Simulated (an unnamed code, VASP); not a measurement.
# V2W: VASP beside the unnamed code

INCAR

```
  PREC = Accurate
  ENCUT = 520
  EDIFF = 1E-7
  ISMEAR = 0
  SIGMA = 0.1
  LREAL = False
  LASPH = True
  NELM = 150
  ALGO = Normal
  ISIF = 2
  LWAVE = False
  LCHARG = False
  ISPIN = 2
  MAGMOM = 2 2 0
  LORBIT = 11
  LMAXMIX = 4
  GGA = PE
  NBANDS = 31
```

KPOINTS

```
regular mesh
0
Gamma
  6 6 6
```

POSCAR

```
V2W
1.0
    1.6049834424      0.9266376225      4.8474605716
   -1.6049834424      0.9266376225      4.8474605716
    0.0000000000     -1.8532752451      4.8474605716
V W
2 1
Direct
    0.7500000000      0.7500000000      0.7500000000
    0.2500000000      0.2500000000      0.2500000000
    0.0000000000      0.0000000000      0.0000000000
```

Input for the unnamed code:

```yaml
crystal:
  lattice:
    - [1.6049834424, 0.9266376225, 4.8474605716]
    - [-1.6049834424, 0.9266376225, 4.8474605716]
    - [0.0, -1.8532752451, 4.8474605716]
  atoms:
    - { symbol: V, position: [0.75, 0.75, 0.75], spin: 2.0 }
    - { symbol: V, position: [0.25, 0.25, 0.25], spin: 2.0 }
    - { symbol: W, position: [0.0, 0.0, 0.0] }
basis:
  ecutwfc: 420
kpoints:
  mp_grid: { grid: [6, 6, 6] }
hamiltonian:
  xc: pbe
scf:
  occupations: { method: gaussian, width: 0.1 }
  lower_state_search: "off"
output:
  forces: true
  stress: true
  eigenvalues: true
  populations: true
magnetization:
  spin_polarized: true
```

Alike in both runs: task single point; functional PBE; k mesh 6 × 6 × 6; occupations gaussian, width 0.1 eV; collinear spin.

```csv
,VASP,unnamed code
version,VASP 6.6.1,unnamed code
potentials or method,"VASP PAW PBE potentials, release 64 (V_sv, W_sv)","scalar-relativistic, plane waves, PAW"
plane-wave cutoff (eV),520,420
valence electrons in the cell,40,40
```

VASP gave:

| Item | Value |
| --- | --- |
| gap on the k mesh at the Fermi level (eV) | none |
| rms of the force components (eV/Å) | 3.726 |
| net moment per atom (μB) | 0.00 |

Problem. Estimate the unnamed code's values.

Solution. gap on the k mesh at the Fermi level (eV): none; rms of the force components (eV/Å): 3.579; net moment per atom (μB): 0.00.

Atom by atom the forces differ by 0.147 eV/Å (rms over components). A gap of «none» marks a metal or a gap that the smearing closes. The unnamed code's warnings: seeded moment not kept.

The k mesh is coarse, so the values compare programs but aren't converged. Spin-orbit coupling is off throughout.

Cost of the runs:

- unnamed code: 11 s of wall time on 1 thread of an Arm Neoverse V1, started by `dft run input.yaml --threads 1 --pin off --max-ram 2560MiB --backend cpu --events-out ev --progress --plain --runs-dir out`.

Each time is that of a single run on a host shared with other jobs, which can slow it. A time includes anything else that the run computed. The unnamed code was a development build.
